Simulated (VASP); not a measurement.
# Pb (Pm-3m) in VASP: single point with LDA

Aim: the single point of Pb with LDA.

Program: VASP 6.6.1. These are calculated values, not measurements. Logs are shortened: lines on timing, memory, paths and dates and some standing lists are left out, and cuts for length are marked.

## Step 1: The cell of the first run

The structure is cubic, space group Pm-3m (No. 221). The conventional cell has a = 3.145 Å, b = 3.145 Å, c = 3.145 Å, α = 90.00°, β = 90.00°, γ = 90.00°. Within 4.1 Å of Pb (site symmetry m-3m) lie 6 Pb at 3.15 Å.

This isn't the form of Pb at room conditions, which is fcc.

## Step 2: Single point, LDA, non-collinear spin, zero start, spin-orbit coupling

The input, INCAR:

```
ALGO = Normal
EDIFF = 1E-6
ENCUT = 500
GGA = CA
GGA_COMPAT = False
ISIF = 2
ISMEAR = -1
LASPH = True
LCHARG = False
LNONCOLLINEAR = True
LORBIT = 11
LORBMOM = True
LREAL = False
LSORBIT = True
LWAVE = False
MAGMOM = 0 0 0
NBANDS = 25
NELM = 200
PREC = Accurate
SIGMA = 0.1
```

The input, KPOINTS:

```
k-points
0
Gamma
  10 10 10
```

The input, POSCAR:

```
Pb
1.0
    3.1452283548      0.0000000000      0.0000000000
    0.0000000000      3.1452283548      0.0000000000
    0.0000000000      0.0000000000      3.1452283548
Pb
1
Direct
    0.0000000000      0.0000000000      0.0000000000
```

Potentials or basis: VASP PAW LDA potentials, release 64 (Pb_d).

Launch:

```
cat potpaw_LDA.64/Pb_d/POTCAR > POTCAR
mpirun -np 1 vasp_ncl > vasp.out
```

OUTCAR:

```text
EDIFF = 1E-6
   ENCUT = 500
   GGA = CA
   ISIF = 2
   ISMEAR = -1
   LASPH = True
   LNONCOLLINEAR = True
   LORBIT = 11
   LREAL = False
   LSORBIT = True
   NELM = 200
   PREC = Accurate

 ion  position               nearest neighbor table
   1  0.000  0.000  0.000-

  LATTYP: Found a simple cubic cell.
 ALAT       =     3.1452283548

  Lattice vectors:

 A1 = (   3.1452283548,   0.0000000000,   0.0000000000)
 A2 = (   0.0000000000,   3.1452283548,   0.0000000000)
 A3 = (   0.0000000000,   0.0000000000,   3.1452283548)

Analysis of symmetry for initial positions (statically):
=====================================================================
 Subroutine PRICEL returns:
 Original cell was already a primitive cell.

 Routine SETGRP: Setting up the symmetry group for a
 simple cubic supercell.

 Subroutine GETGRP returns: Found 48 space group operations
 (whereof 48 operations were pure point group operations)
 out of a pool of 48 trial point group operations.

The static configuration has the point symmetry O_h .

Analysis of symmetry for dynamics (positions and initial velocities):
=====================================================================
 Subroutine PRICEL returns:
 Original cell was already a primitive cell.

 Routine SETGRP: Setting up the symmetry group for a
 simple cubic supercell.

 Subroutine GETGRP returns: Found 48 space group operations
 (whereof 48 operations were pure point group operations)
 out of a pool of 48 trial point group operations.

The dynamic configuration has the point symmetry O_h .

Analysis of structural, dynamic, and magnetic symmetry:
=====================================================================
 Subroutine PRICEL returns:
 Original cell was already a primitive cell.

 Routine SETGRP: Setting up the symmetry group for a
 simple cubic supercell.

 Subroutine GETGRP returns: Found 48 space group operations
 (whereof 48 operations were pure point group operations)
 out of a pool of 48 trial point group operations.

The overall configuration has the point symmetry O_h .

 Subroutine INISYM returns: Found 48 space group operations
 (whereof 48 operations are pure point group operations),
 and found     1 'primitive' translations

----------------------------------------------------------------------------------------

                                     Primitive cell

  volume of cell :      31.1141

  direct lattice vectors                    reciprocal lattice vectors
     3.145228355  0.000000000  0.000000000     0.317941938  0.000000000  0.000000000
     0.000000000  3.145228355  0.000000000     0.000000000  0.317941938  0.000000000
     0.000000000  0.000000000  3.145228355     0.000000000  0.000000000  0.317941938

  length of vectors
     3.145228355  3.145228355  3.145228355     0.317941938  0.317941938  0.317941938

  position of ions in fractional coordinates (direct lattice)
     0.000000000  0.000000000  0.000000000

  ion indices of the primitive-cell ions
   primitive index   ion index
                 1           1

----------------------------------------------------------------------------------------

 KPOINTS: k-points

Automatic generation of k-mesh.
 Grid dimensions read from file:
 generate k-points for:   10   10   10

 Generating k-lattice:

  Cartesian coordinates                     Fractional coordinates (reciprocal lattice)
     0.031794194  0.000000000  0.000000000     0.100000000  0.000000000  0.000000000
     0.000000000  0.031794194  0.000000000     0.000000000  0.100000000  0.000000000
     0.000000000  0.000000000  0.031794194     0.000000000  0.000000000  0.100000000

  Length of vectors
     0.031794194  0.031794194  0.031794194

  Shift w.r.t. Gamma in fractional coordinates (k-lattice)
[... 47 lines left out ...]
   LNONCOLLINEAR =      T non collinear calculations
   LSORBIT =      T    spin-orbit coupling
   LASPH  =      T    aspherical Exc in radial PAW
   ENCUT  =  500.0 eV  36.75 Ry    6.06 a.u.   5.73  5.73  5.73*2*pi/ulx,y,z
   NELM   =    200;   NELMIN=  2; NELMDL= -5     # of ELM steps
   EDIFF  = 0.1E-05   stopping-criterion for ELM
   LREAL  =      F    real-space projection
   EDIFFG = 0.1E-04   stopping-criterion for IOM
   NSW    =      0    number of steps for IOM
   IBRION =     -1    ionic relax: 0-MD 1-quasi-New 2-CG
   NFREE  =      0    steps in history (QN), initial steepest desc. (CG)
   ISIF   =      2    stress and relaxation
   ISYM   =      2    0-nonsym 1-usesym 2-fastsym
   POTIM  = 0.5000    time-step for ionic-motion
   TEBEG  =    0.0;   TEEND  =   0.0 temperature during run
   PSTRESS=    0.0 pullay stress
   NELECT =      14.0000    total number of electrons
   NUPDOWN=      -1.0000    fix difference up-down
   EMIN   =  10.00;   EMAX   =-10.00  energy-range for DOS
   EFERMI =   0.00;   METHOD = LEGACY
   ISMEAR =    -1;   SIGMA  =   0.10  broadening in eV -4-tet -1-fermi 0-gaus
   EFERMI_NEDOS =   21; number of points for ismear=-14 and -15
   IALGO  =     38    algorithm
   IMIX   =      4    mixing-type and parameters
     AMIX     =   0.40;   BMIX     =  1.00
     AMIX_MAG =   1.60;   BMIX_MAG =  1.00
  volume/ion in A,a.u.               =      31.11       209.97
  Fermi-wavevector in a.u.,A,eV,Ry     =   1.254485  2.370632 21.411918  1.573732
  Thomas-Fermi vector in A             =   2.388287
   LORBIT       =     11    0 simple, 1 ext, 2 COOP (PROOUT), +10 PAW based schemes
   GGA     = CA    functional components
   LHFCALC =     F    Hartree Fock is set to
   AEXX    =    0.0000 exact exchange contribution
   IVDW    =     0    specifies the selected vdW correction
   LEPSILON=     F    determine dielectric tensor
   LRPA    =     F    only Hartree local field effects (RPA)
  energy-cutoff  :      500.00
  volume of cell :       31.11
 maximum number of plane-waves:      1680
 NGX is ok and might be reduce to    24

 number of electron      14.0000000 magnetization       0.0000000      0.0000000      0.0000000

 number of electron      13.9999994 magnetization       0.0000000     -0.0000000      0.0000000

 number of electron      13.9999994 magnetization      -0.0000000      0.0000000     -0.0000000

 Free energy of the ion-electron system (eV)
  ---------------------------------------------------
  ext. energy  EPLUGINS =         0.00000000
  ---------------------------------------------------
  free energy    TOTEN  =        -4.72404452 eV

  energy without entropy =       -4.71524163  energy(sigma->0) =       -4.71964307

 E-fermi :   6.3999     XC(G=0): -10.2072

 val. band max:        6.3361587053   @ k =   0.5000   0.5000   0.3000
 cond. band min:       6.5424048496   @ k =   0.3000   0.3000   0.3000
 fundamental gap:      0.2062461443
 Fermi energy:         6.3999349457

 k-point     1 :       0.0000    0.0000    0.0000
  band No.  band energies     occupation
      1     -11.8448      1.00000
      2     -11.8448      1.00000
      3     -11.8448      1.00000
      4     -11.8448      1.00000
      5      -9.3637      1.00000
      6      -9.3637      1.00000
[... 661 lines left out ...]
     24      20.1544      0.00000
     25      20.2710      0.00000

 [... further k-points ...]

------------------------ aborting loop because EDIFF is reached ----------------------------------------

  FORCE on cell =-STRESS in cart. coord.  units (eV):
  Direction    XX          YY          ZZ          XY          YZ          ZX
  --------------------------------------------------------------------------------------
  -------------------------------------------------------------------------------------
  Total        0.0833314      0.0833314      0.0833314      0.0000000      0.0000000     -0.0000000
  in kB        4.2910411      4.2910411      4.2910411      0.0000000      0.0000000     -0.0000000
  external PRESSURE =       4.2910411 kB  Pullay stress =       0.0000000 kB

 VOLUME and BASIS-vectors are now :
 -----------------------------------------------------------------------------
  energy-cutoff  :      500.00
  volume of cell :       31.11
      direct lattice vectors                 reciprocal lattice vectors
     3.145228355  0.000000000  0.000000000     0.317941938  0.000000000  0.000000000
     0.000000000  3.145228355  0.000000000     0.000000000  0.317941938  0.000000000
     0.000000000  0.000000000  3.145228355     0.000000000  0.000000000  0.317941938

 POSITION                                       TOTAL-FORCE (eV/Angst)
 -----------------------------------------------------------------------------------
      0.00000      0.00000      0.00000         0.000000      0.000000      0.000000
 -----------------------------------------------------------------------------------
    total drift:                                0.000000     -0.000000      0.000000

  FREE ENERGIE OF THE ION-ELECTRON SYSTEM (eV)
  ---------------------------------------------------
  free  energy   TOTEN  =        -4.7240445227 eV

  energy  without entropy=       -4.7152416261  energy(sigma->0) =       -4.71964307

 orbital moment (x)

 # of ion     p       d       tot
 ----------------------------------------
  1        -0.000  -0.000  -0.000
 ----------------------------------------
           -0.000  -0.000  -0.000

 orbital moment (y)

 # of ion     p       d       tot
 ----------------------------------------
  1         0.000  -0.000   0.000
 ----------------------------------------
            0.000  -0.000   0.000

 orbital moment (z)

 # of ion     p       d       tot
 ----------------------------------------
  1         0.000   0.000   0.000
 ----------------------------------------
            0.000   0.000   0.000

 Spin-Orbit-Coupling matrix elements

 Ion:    1  E_soc:     -1.2809384
 l=   1
     0.0000000    -0.1451857    -0.1451857
    -0.1451857     0.0000000    -0.1451857
    -0.1451857    -0.1451857     0.0000000
 l=   2
     0.0000000    -0.0141287     0.0000000    -0.0141287    -0.0541753
    -0.0141287     0.0000000    -0.0406315    -0.0141287    -0.0135438
     0.0000000    -0.0406315     0.0000000    -0.0406315     0.0000000
    -0.0141287    -0.0141287    -0.0406315     0.0000000    -0.0135438
    -0.0541753    -0.0135438     0.0000000    -0.0135438     0.0000000
 l=   3
     0.0000000     0.0000000     0.0000000     0.0000000     0.0000000     0.0000000     0.0000000
     0.0000000     0.0000000     0.0000000     0.0000000     0.0000000     0.0000000     0.0000000
     0.0000000     0.0000000     0.0000000     0.0000000     0.0000000     0.0000000     0.0000000
     0.0000000     0.0000000     0.0000000     0.0000000     0.0000000     0.0000000     0.0000000
     0.0000000     0.0000000     0.0000000     0.0000000     0.0000000     0.0000000     0.0000000
     0.0000000     0.0000000     0.0000000     0.0000000     0.0000000     0.0000000     0.0000000
     0.0000000     0.0000000     0.0000000     0.0000000     0.0000000     0.0000000     0.0000000

 total charge

# of ion       s       p       d       tot
------------------------------------------
    1        1.354   0.872   9.807  12.033

 magnetization (x)

# of ion       s       p       d       tot
------------------------------------------
    1        0.000   0.000   0.000   0.000

 magnetization (y)

# of ion       s       p       d       tot
------------------------------------------
    1        0.000  -0.000   0.000   0.000

 magnetization (z)

# of ion       s       p       d       tot
------------------------------------------
    1        0.000  -0.000   0.000   0.000
```

Wall time 41 s (1 thread of Intel Xeon 8481C, shared host); peak memory 0.2 GiB.

What came out:

| Property | Result |
| --- | --- |
| Free energy | -4.7240 eV |
| Pressure | 0.4 GPa |
| Net moment | 0.00 μB per cell |
| Valence electrons inside the program's atomic spheres | Pb 12.03 |

Moments on the atoms (μB; x, y, z):
```
Pb  0.00 0.00 0.00
```
